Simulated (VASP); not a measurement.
# B (Pnma) in VASP: further runs

The runs below take B through single point, relaxation of cell and atoms, with PBE.

All numbers are computed with VASP 6.6.1; they aren't measurements. Logs are shortened: lines on timing, memory, paths and dates and some standing lists are left out, and cuts for length are marked.

**1. The cell of the first run**

The structure is orthorhombic, space group Pnma (No. 62). Conventional cell: a = 2.972 Å, b = 4.927 Å, c = 2.216 Å, α = 90.00°, β = 90.00°, γ = 90.00°. B (site symmetry m) has 2 B at 1.57 Å within 2.1 Å.

**2. Single point, PBE**

INCAR reads:

```
SYSTEM = B
PREC     = Accurate       ! precision mode
ENCUT    = 500            ! plane-wave cutoff, eV
EDIFF    = 1E-6           ! SCF threshold, eV
ISMEAR   = 0              ! smearing method
SIGMA    = 0.1            ! smearing width, eV
LREAL    = .FALSE.        ! projectors in reciprocal space
LASPH    = .TRUE.         ! aspherical terms in the spheres
NELM     = 120            ! most SCF steps
ALGO     = Normal         ! electronic algorithm
ISIF     = 2              ! what is computed and relaxed
LWAVE    = .FALSE.        ! write WAVECAR
LCHARG   = .FALSE.        ! write CHGCAR
GGA      = PE             ! functional
NBANDS   = 14             ! bands
GGA_COMPAT= .FALSE.
```

KPOINTS reads:

```
Automatic mesh
0
G
  6 4 8
  0 0 0
```

POSCAR reads:

```
B
1.0
    2.9720430032      0.0000000000      0.0000000000
    0.0000000000      4.9271203546      0.0000000000
    0.0000000000      0.0000000000      2.2160463833
B
4
Direct
    0.0205000000      0.2500000000      0.6348000000
    0.9795000000      0.7500000000      0.3652000000
    0.4795000000      0.7500000000      0.1348000000
    0.5205000000      0.2500000000      0.8652000000
```

Potentials or basis: VASP PAW PBE potentials, release 64 (B).

On the command line:

```
> cat potpaw_PBE.64/B/POTCAR > POTCAR
> mpirun -np 1 vasp_std > vasp.out
```

OUTCAR:

```text
SYSTEM = B
   PREC = Accurate
   ENCUT = 500
   EDIFF = 1E-6
   ISMEAR = 0
   LREAL = .FALSE.
   LASPH = .TRUE.
   NELM = 120
   ISIF = 2
   GGA = PE

 ion  position               nearest neighbor table
   1  0.020  0.250  0.635-   4 1.57   4 1.57
   2  0.980  0.750  0.365-   3 1.57   3 1.57
   3  0.480  0.750  0.135-   2 1.57   2 1.57
   4  0.520  0.250  0.865-   1 1.57   1 1.57

  LATTYP: Found a simple orthorhombic cell.
 ALAT       =     2.2160463833
 B/A-ratio  =     1.3411465688
 C/A-ratio  =     2.2233832251

  Lattice vectors:

 A1 = (   0.0000000000,   0.0000000000,   2.2160463833)
 A2 = (   2.9720430032,   0.0000000000,   0.0000000000)
 A3 = (   0.0000000000,   4.9271203546,   0.0000000000)

Analysis of symmetry for initial positions (statically):
=====================================================================
 Subroutine PRICEL returns:
 Original cell was already a primitive cell.

 Routine SETGRP: Setting up the symmetry group for a
 simple orthorhombic supercell.

 Subroutine GETGRP returns: Found  8 space group operations
 (whereof  2 operations were pure point group operations)
 out of a pool of  8 trial point group operations.

The static configuration has the point symmetry S_2 .
 The point group associated with its full space group is D_2h.

Analysis of symmetry for dynamics (positions and initial velocities):
=====================================================================
 Subroutine PRICEL returns:
 Original cell was already a primitive cell.

 Routine SETGRP: Setting up the symmetry group for a
 simple orthorhombic supercell.

 Subroutine GETGRP returns: Found  8 space group operations
 (whereof  2 operations were pure point group operations)
 out of a pool of  8 trial point group operations.

The dynamic configuration has the point symmetry S_2 .
 The point group associated with its full space group is D_2h.

 Subroutine INISYM returns: Found  8 space group operations
 (whereof  2 operations are pure point group operations),
 and found     1 'primitive' translations

----------------------------------------------------------------------------------------

                                     Primitive cell

  volume of cell :      32.4509

  direct lattice vectors                    reciprocal lattice vectors
     2.972043003  0.000000000  0.000000000     0.336468887  0.000000000  0.000000000
[... 103 lines left out ...]
   EMIN   =  10.00;   EMAX   =-10.00  energy-range for DOS
   EFERMI =   0.00;   METHOD = LEGACY
   ISMEAR =     0;   SIGMA  =   0.10  broadening in eV -4-tet -1-fermi 0-gaus
   EFERMI_NEDOS =   21; number of points for ismear=-14 and -15
   IALGO  =     38    algorithm
   IMIX   =      4    mixing-type and parameters
     AMIX     =   0.40;   BMIX     =  1.00
     AMIX_MAG =   1.60;   BMIX_MAG =  1.00
  volume/ion in A,a.u.               =       8.11        54.75
  Fermi-wavevector in a.u.,A,eV,Ry     =   1.175059  2.220539 18.786419  1.380763
  Thomas-Fermi vector in A             =   2.311446
   LORBIT       =      0    0 simple, 1 ext, 2 COOP (PROOUT), +10 PAW based schemes
   GGA     = PE    functional components
   LHFCALC =     F    Hartree Fock is set to
   AEXX    =    0.0000 exact exchange contribution
   IVDW    =     0    specifies the selected vdW correction
   LEPSILON=     F    determine dielectric tensor
   LRPA    =     F    only Hartree local field effects (RPA)
 non-spin polarized calculation
 Gauss-broadening in eV      SIGMA  =   0.10
  energy-cutoff  :      500.00
  volume of cell :       32.45
 maximum number of plane-waves:       844
 NGX is ok and might be reduce to    24

 number of electron      11.9999999 magnetization

 Free energy of the ion-electron system (eV)
  ---------------------------------------------------
  ext. energy  EPLUGINS =         0.00000000
  ---------------------------------------------------
  free energy    TOTEN  =       -22.01353508 eV

  energy without entropy =      -22.00387094  energy(sigma->0) =      -22.00870301

 E-fermi :   5.4898     XC(G=0): -11.3361

 val. band max:        5.4861717742   @ k =   0.5000   0.2500   0.3750
 cond. band min:       5.5376327996   @ k =   0.0000   0.5000   0.2500
 fundamental gap:      0.0514610254
 Fermi energy:         5.4897827532

 k-point     1 :       0.0000    0.0000    0.0000
  band No.  band energies     occupation
      1      -8.9930      2.00000
      2      -5.2177      2.00000
      3      -2.1901      2.00000
      4       0.4032      2.00000
      5       1.8113      2.00000
      6       7.8118      0.00000
      7       8.8286      0.00000
      8      11.4164      0.00000
      9      13.2132      0.00000
     10      13.6829      0.00000
     11      14.5689      0.00000
     12      14.9699      0.00000
     13      15.6386      0.00000
     14      17.0146      0.00000
[... 377 lines left out ...]
      1      -4.3590      2.00000
      2      -4.3590      2.00000
      3      -4.3590      2.00000
      4      -4.3590      2.00000
      5       6.4313      0.00000
      6       6.4313      0.00000
      7       6.4313      0.00000
      8       6.4313      0.00000
      9      12.6899      0.00000
     10      12.6899      0.00000
     11      12.6899      0.00000
     12      12.6899      0.00000
     13      22.3898      0.00000
     14      22.3898      0.00000

 [... further k-points ...]

------------------------ aborting loop because EDIFF is reached ----------------------------------------

  FORCE on cell =-STRESS in cart. coord.  units (eV):
  Direction    XX          YY          ZZ          XY          YZ          ZX
  --------------------------------------------------------------------------------------
  -------------------------------------------------------------------------------------
  Total        8.3574888     -1.7333486     -0.3936929      0.0000000      0.0000000     -0.0000000
  in kB      412.6285554    -85.5794321    -19.4375308      0.0000000      0.0000000     -0.0000000
  external PRESSURE =     102.5371975 kB  Pullay stress =       0.0000000 kB

 VOLUME and BASIS-vectors are now :
 -----------------------------------------------------------------------------
  energy-cutoff  :      500.00
  volume of cell :       32.45
      direct lattice vectors                 reciprocal lattice vectors
     2.972043003  0.000000000  0.000000000     0.336468887  0.000000000  0.000000000
     0.000000000  4.927120355  0.000000000     0.000000000  0.202958306  0.000000000
     0.000000000  0.000000000  2.216046383     0.000000000  0.000000000  0.451254093

 POSITION                                       TOTAL-FORCE (eV/Angst)
 -----------------------------------------------------------------------------------
      0.06093      1.23178      1.40675         0.020107     -0.000000     -0.578398
      2.91112      3.69534      0.80930        -0.020107      0.000000      0.578398
      1.42509      3.69534      0.29872        -0.020107      0.000000     -0.578398
      1.54695      1.23178      1.91732         0.020107      0.000000      0.578398
 -----------------------------------------------------------------------------------
    total drift:                                0.000000     -0.000000      0.000000

  FREE ENERGIE OF THE ION-ELECTRON SYSTEM (eV)
  ---------------------------------------------------
  free  energy   TOTEN  =       -22.0135350832 eV

  energy  without entropy=      -22.0038709370  energy(sigma->0) =      -22.00870301
```

It took 10 s on 1 thread of Intel Xeon Platinum 8375C at 2.90GHz (Ice Lake), shared host; peak memory 0.14 GiB.

What came out:

| Item | Value |
| --- | --- |
| Free energy | -22.0135 eV |
| Pressure | 10.3 GPa |
| Largest force | 0.579 eV/Å |
| Band gap on the k mesh | zero (bands 6 and 7 overlap by 5.49 eV) |

Forces on the atoms (eV/Å):
```
B    0.020  0.000 -0.578
B   -0.020  0.000  0.578
B   -0.020  0.000 -0.578
B    0.020  0.000  0.578
```

Stress tensor (GPa, compression positive):
```
41.26  0.00  0.00
 0.00 -8.56  0.00
 0.00  0.00 -1.94
```

Levels at points of the mesh, in eV from the Fermi level:
```csv
k point,band 3,band 4,band 5,band 6,band 7,band 8,band 9,band 10
"(0.00, 0.00, 0.00)",-7.68,-5.09,-3.68,2.32,3.34,5.93,7.72,8.19
"(0.50, 0.00, 0.00)",-8.16,-8.16,-3.61,-3.61,6.04,6.04,8.22,8.22
"(0.00, 0.50, 0.00)",-4.44,-4.44,-2.86,-2.86,4.16,4.16,8.67,8.67
"(0.50, 0.50, 0.00)",-10.21,-10.21,0.63,0.63,0.63,0.63,9.11,9.11
"(0.00, 0.00, 0.50)",-5.32,-5.32,-1.33,-1.33,-1.10,-1.10,6.41,6.41
"(0.50, 0.00, 0.50)",-4.89,-4.89,-3.21,-3.21,-0.20,-0.20,1.43,1.43
"(0.00, 0.50, 0.50)",-7.16,-7.16,-1.32,-1.32,1.12,1.12,5.29,5.29
"(0.50, 0.50, 0.50)",-5.71,-5.71,-2.59,-2.59,-2.59,-2.59,4.95,4.95
```

Caveat: the stress differs along the axes, from -9 to 41 GPa.

**3. Relaxation of cell and atoms, PBE**

INCAR reads:

```
ALGO = Normal ; EDIFF = 1E-7
EDIFFG = -0.04 ; ENCUT = 500
GGA = PE ; GGA_COMPAT = F
IBRION = 2 ; ISIF = 3
ISMEAR = 0 ; LASPH = T
LCHARG = F ; LREAL = F
LWAVE = F ; NELM = 120
NELMIN = 4 ; NSW = 90
PREC = Accurate ; SIGMA = 0.1
```

KPOINTS reads:

```
k-points
0
Gamma
  6 4 8
```

POSCAR is that of step 2.

Potentials or basis: VASP PAW PBE potentials, release 64 (B).

On the command line:

```
> cat potpaw_PBE.64/B/POTCAR > POTCAR
> mpirun -np 1 vasp_std > vasp.out
```

Wall time 1.8 min (1 thread of Intel Xeon Platinum 8375C at 2.90GHz (Ice Lake), shared host); peak memory 0.15 GiB.

It converged, with:

```
Free energy                           : -22.8408 eV
Relaxed volume                        : 6.58 Å³/atom
Relaxed cell                          : a = 2.939 Å, b = 4.377 Å, c = 2.046 Å, α = 90.00°, β = 90.00°, γ = 90.00°
Space group after relaxing (to 0.1 Å) : Cmcm (No. 63)
Energy gained by relaxing             : 206.8 meV/atom
Ionic steps                           : 25
Pressure after relaxing               : 0.2 GPa
Largest force after relaxing          : 0.034 eV/Å
Band gap on the k mesh                : zero (bands 6 and 7 overlap by 5.41 eV)
```

Forces in eV/Å, atoms in the order of the input:
```
B   -0.030  0.000 -0.016
B    0.030  0.000  0.016
B    0.030  0.000 -0.016
B   -0.030  0.000  0.016
```

Stress tensor (GPa, compression positive):
```
 0.15  0.00  0.00
 0.00  0.66  0.00
 0.00  0.00 -0.13
```

Step by step:
```csv
step,energy change (eV),largest force (eV/Å),pressure (GPa),volume (Å³)
1,0.0000,0.5787,10.26,32.45
2,0.1979,0.3768,-23.74,34.81
3,-0.1798,0.0773,-5.72,33.41
4,-0.1801,0.0937,-5.14,33.37
5,-0.2173,0.2125,-3.69,32.36
6,-0.2519,0.5428,-0.20,30.31
7,-0.2804,0.6036,0.75,29.72
8,-0.3636,0.7909,4.38,28.01
9,-0.4518,1.1333,21.32,24.77
10,-0.4609,1.0887,21.91,24.66
11,-0.4789,0.9504,23.92,24.33
12,-0.4726,0.6965,29.14,23.68
13,-0.4827,0.8359,25.96,24.05
14,-0.5100,0.7953,24.36,24.16
15,-0.5835,0.6895,19.72,24.48
16,-0.6967,0.5224,11.23,25.13
17,-0.7985,0.1594,-2.56,26.46
18,-0.8005,0.1179,-4.29,26.66
19,-0.8151,0.1058,-3.07,26.60
20,-0.8248,0.0851,-1.14,26.52
21,-0.8249,0.0822,-0.88,26.50
22,-0.8257,0.0731,-0.62,26.46
23,-0.8270,0.0465,0.17,26.34
24,-0.8270,0.0401,0.39,26.31
25,-0.8273,0.0338,0.23,26.32
```

Final structure:
```
CELL_PARAMETERS angstrom
2.93900 0.00000 0.00000
0.00000 4.37684 0.00000
0.00000 0.00000 2.04632
ATOMIC_POSITIONS crystal
B 0.03185 0.25000 0.50082
B 0.96815 0.75000 0.49918
B 0.46815 0.75000 0.00082
B 0.53185 0.25000 0.99918
```

Levels at points of the mesh, in eV from the Fermi level:
```csv
k point,band 3,band 4,band 5,band 6,band 7,band 8,band 9,band 10
"(0.00, 0.00, 0.00)",-9.76,-6.37,-3.80,1.46,3.70,4.82,6.97,7.56
"(0.50, 0.00, 0.00)",-8.62,-8.62,-5.65,-5.65,8.35,8.35,10.73,10.73
"(0.00, 0.50, 0.00)",-5.25,-5.25,-2.58,-2.58,2.18,2.18,7.98,9.45
"(0.50, 0.50, 0.00)",-12.10,-12.10,0.71,0.71,0.71,0.71,11.60,11.60
"(0.00, 0.00, 0.50)",-5.63,-5.63,-1.71,-1.71,2.07,2.07,4.39,4.39
"(0.50, 0.00, 0.50)",-5.59,-5.59,-3.60,-3.60,-0.07,-0.07,2.74,2.74
"(0.00, 0.50, 0.50)",-8.54,-8.54,2.86,2.86,2.90,2.90,3.39,3.39
"(0.50, 0.50, 0.50)",-7.33,-7.33,-2.55,-2.55,-2.55,-2.55,7.29,7.29
```

Caveat: the volume moved by over 15 % at a fixed basis, so the end points are rough.

The gap in the log of VASP goes by the Fermi energy; the results here count the filled bands.